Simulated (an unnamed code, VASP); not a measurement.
**Cd: VASP beside the unnamed code**

```
Cd
1.0
    -1.62657    1.62657    1.62657
     1.62657   -1.62657    1.62657
     1.62657    1.62657   -1.62657
Cd
1
Cartesian
  0.0000 0.0000 0.0000
```

Alike in both runs: task relaxation of cell and atoms; functional r2SCAN; k mesh 8 × 8 × 8; occupations gaussian, width 0.1 eV; no spin polarisation.

|  | VASP | unnamed code |
| --- | --- | --- |
| version | VASP 6.6.1 | unnamed code |
| potentials or method | VASP PAW PBE potentials, release 64 (Cd), cutoff 600 eV | scalar-relativistic, plane waves, PAW |
| valence electrons in the cell | 12 | 20 |

The unnamed code gave:

| Quantity | Value |
| --- | --- |
| gap on the k mesh at the Fermi level, each at its own relaxed structure (eV) | none |
| relaxed volume (Å³/atom) | 21.83 |
| relaxed cell length with the largest relative difference (Å) | 3.049 |

Task: Which values does VASP return?

Result: gap on the k mesh at the Fermi level, each at its own relaxed structure (eV): none; relaxed volume (Å³/atom): 22.10; relaxed cell length with the largest relative difference (Å): 3.062.

VASP's potentials were made for PBE, not for r2SCAN. A gap of «none» marks a metal or a gap that the smearing closes. VASP's potentials hold 12 valence electrons a cell and the unnamed code's 20, so a difference there can come from the potentials and not from the codes.

Noted on VASP's run: the volume moved by over 15 %.

How long it took:

- unnamed code: 6.2 s of wall time on 1 thread of an Arm Neoverse V2, started by `dft run input.yaml --threads 1 --pin off --max-ram 2560MiB --backend cpu --events-out ev --progress --plain --runs-dir out`.

Each time is that of a single run on a shared host, so it is rough. The unnamed code's time covers its whole relaxation, of 5 steps. The unnamed code was a development build. These times show the scale of the cost.
